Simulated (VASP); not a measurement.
A run of VASP 6.6.1 is set up as follows.

File INCAR:

```
SYSTEM = Sc2GaS
ALGO     = Normal         ! electronic algorithm
EDIFF    = 1E-6           ! SCF threshold, eV
ENCUT    = 520            ! plane-wave cutoff, eV
GGA      = PE             ! functional
ISIF     = 2              ! what is computed and relaxed
ISMEAR   = 0              ! smearing method
LASPH    = .TRUE.         ! aspherical terms in the spheres
LCHARG   = .FALSE.        ! write CHGCAR
LREAL    = .FALSE.        ! projectors in reciprocal space
LWAVE    = .FALSE.        ! write WAVECAR
NBANDS   = 28             ! bands
NELM     = 80             ! most SCF steps
PREC     = Accurate       ! precision mode
SIGMA    = 0.1            ! smearing width, eV
```

The input KPOINTS:

```
k-points
0
G
  6 4 4
  0 0 0
```

File POSCAR:

```
Sc2GaS
1.0
    3.5598554500      0.0000000000      0.0000000000
    0.0000000000      3.0826537400      3.6671381100
    0.0000000000     -3.0826537400      3.6671381100
Sc Ga S
2 1 1
Direct
    0.0000000000      0.7036196300      0.2698361400
    0.0000000000      0.2698361400      0.7036196300
    0.0000000000      0.8059176300      0.8059176300
    0.0000000000      0.0540965400      0.0540965400
```

Potentials or basis: VASP PAW PBE potentials, release 64 (Sc_sv, Ga_d, S).

The run is started by

```sh
$ cat potpaw_PBE.64/Sc_sv/POTCAR potpaw_PBE.64/Ga_d/POTCAR potpaw_PBE.64/S/POTCAR > POTCAR
$ mpirun -np 1 vasp_std > vasp.out
```

Question: What does it give for the band gap on the k mesh?

Answer: Zero (an odd number of electrons rules out a gap without spin polarisation).

Question: Predict the largest force.

Answer: 20.720 eV/Å.

Stress tensor (GPa, compression positive):
```
 -4.20   0.00   0.00
  0.00 153.65   0.00
  0.00   0.00  65.68
```

Caveat: the stress differs along the axes, from -4 to 154 GPa; forces of over 1 eV/Å act on the atoms, so gaps and moduli don't describe the material at rest.

Time and hardware: the PBE single point behind this (4 atoms in its input) took 27 s (wall time) on one MPI rank of Intel Xeon 6975P-C (Granite Rapids). The host was shared with other jobs.
